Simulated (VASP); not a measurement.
## MgSe: single point with PBE

MgSe:

```
CELL_PARAMETERS angstrom
4.22147 0.00000 0.00000
-2.11073 3.65590 0.00000
0.00000 0.00000 6.81672
ATOMIC_POSITIONS crystal
Se 0.33333 0.66667 0.37669
Se 0.66667 0.33333 0.87669
Mg 0.33333 0.66667 0.99831
Mg 0.66667 0.33333 0.49831
```

| Quantity | Value |
| --- | --- |
| Program | VASP 6.6.1 |
| Task | single point |
| Functional | PBE |
| Potentials or basis | VASP PAW PBE potentials, release 64 (Se, Mg) |
| Cutoff | 600 eV |
| k mesh | 4 × 4 × 2 |
| Occupations | fermi-dirac, width 0.03 eV |
| Spin | no spin polarisation |
| Dipole correction | no |
| Further INCAR settings | ALGO = Normal; EDIFF = 1e-06; NBANDS = 16 |

```json
{
  "Pressure": "1.1 GPa",
  "Largest force": "0.011 eV/Å",
  "Band gap on the k mesh": "2.66 eV"
}
```

Forces in eV/Å, atoms in the order of the input:
```
Se   0.000  0.000  0.011
Se   0.000  0.000  0.011
Mg   0.000  0.000 -0.011
Mg   0.000  0.000 -0.011
```

Stress tensor (GPa, compression positive):
```
1.19 0.00 0.00
0.00 1.19 0.00
0.00 0.00 1.00
```

Levels at points of the mesh, in eV from the valence-band top:
```
           k point  band 6  band 7  band 8  band 9  band 10  band 11
(0.00, 0.00, 0.00)   -0.06   -0.06    0.00    2.66     3.92     6.79
(0.50, 0.00, 0.00)   -1.21   -0.95   -0.43    4.17     4.67     5.15
(0.00, 0.00, 0.50)   -0.29   -0.29   -0.29    4.17     4.17     6.97
(0.50, 0.00, 0.50)   -0.86   -0.84   -0.84    4.05     4.05     5.58
```

It took 50 s on 1 thread of AMD EPYC 7R43 64-Core Processor (Zen 3), with other jobs on the host, peak memory 0.19 GiB.

Caveat: the k points lie up to 0.46 Å⁻¹ apart.
